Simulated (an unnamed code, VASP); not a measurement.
# Two plane-wave programs on NaCl

Contents of INCAR:

```
SYSTEM = NaCl
ALGO = Normal
EDIFF = 1E-7
ENCUT = 520
GGA = PE
ISIF = 2
ISMEAR = 0
LASPH = .True.
LCHARG = .False.
LREAL = .False.
LWAVE = .False.
NBANDS = 22
NELM = 100
PREC = Accurate
SIGMA = 0.01
```

Contents of KPOINTS:

```
k-points
0
Gamma
  6 6 6
  0 0 0
```

Contents of POSCAR:

```
NaCl
1.0
    4.7210552162      0.0000000000      0.0000000000
   -2.3605276081      4.0885537499      0.0000000000
    0.0000000000      0.0000000000      5.5697676198
Na Cl
2 2
Direct
    0.3333333333      0.6666666667      0.2500000000
    0.6666666667      0.3333333333      0.7500000000
    0.6666666667      0.3333333333      0.2500000000
    0.3333333333      0.6666666667      0.7500000000
```

Input for the unnamed code:

```yaml
crystal:
  lattice:
    - [4.7210552162, 0.0, 0.0]
    - [-2.3605276081, 4.0885537499, 0.0]
    - [0.0, 0.0, 5.5697676198]
  atoms:
    - { symbol: Na, position: [0.3333333333, 0.6666666667, 0.25] }
    - { symbol: Na, position: [0.6666666667, 0.3333333333, 0.75] }
    - { symbol: Cl, position: [0.6666666667, 0.3333333333, 0.25] }
    - { symbol: Cl, position: [0.3333333333, 0.6666666667, 0.75] }
kpoints:
  mp_grid: { grid: [6, 6, 6] }
  band_path:
    path:
      - [0.0, 0.0, 0.0]
      - [0.5, 0.0, 0.0]
      - [0.3333333333, 0.3333333333, 0.0]
      - [0.0, 0.0, 0.5]
      - [0.5, 0.0, 0.5]
      - [0.3333333333, 0.3333333333, 0.5]
    npoints: 1
hamiltonian:
  xc: pbe
scf:
  occupations: { method: fixed }
  n_extra_bands: 5
output:
  forces: true
  stress: true
  eigenvalues: true
```

Alike in both runs: task single point; functional PBE; k mesh 6 × 6 × 6; no spin polarisation.

|  | VASP | unnamed code |
| --- | --- | --- |
| version | VASP 6.6.1 | unnamed code |
| potentials or method | VASP PAW PBE potentials, release 64 (Na_pv, Cl) | plane waves, PAW |
| plane-wave cutoff (eV) | 520 | 420 |
| occupations | gaussian, width 0.01 eV | fixed |
| valence electrons in the cell | 28 | 32 |

|  | VASP | unnamed code | unnamed code less VASP |
| --- | --- | --- | --- |
| gap on the k mesh at the Fermi level (eV) | 4.84 | 4.84 | +0.001 |
| pressure (GPa) | 0.8 | 0.9 | +0.02 |
| traceless stress, the component that is largest in VASP (GPa) | 0.14 | 0.14 | +0.003 |

VASP's potentials hold 28 valence electrons a cell and the unnamed code's 32, so a difference there can come from the potentials and not from the codes.

How long it took:

- unnamed code: 2.3 s of wall time on 2 threads of an Arm Neoverse V1, started by `dft run input.yaml --threads 2 --pin off --max-ram 2764MiB --backend cpu --events-out ev --progress --plain --runs-dir out`.

Each run was timed once on a host shared with other jobs, which can slow it. A time includes anything else that the run computed. The unnamed code was a development build. These times show the scale of the cost.
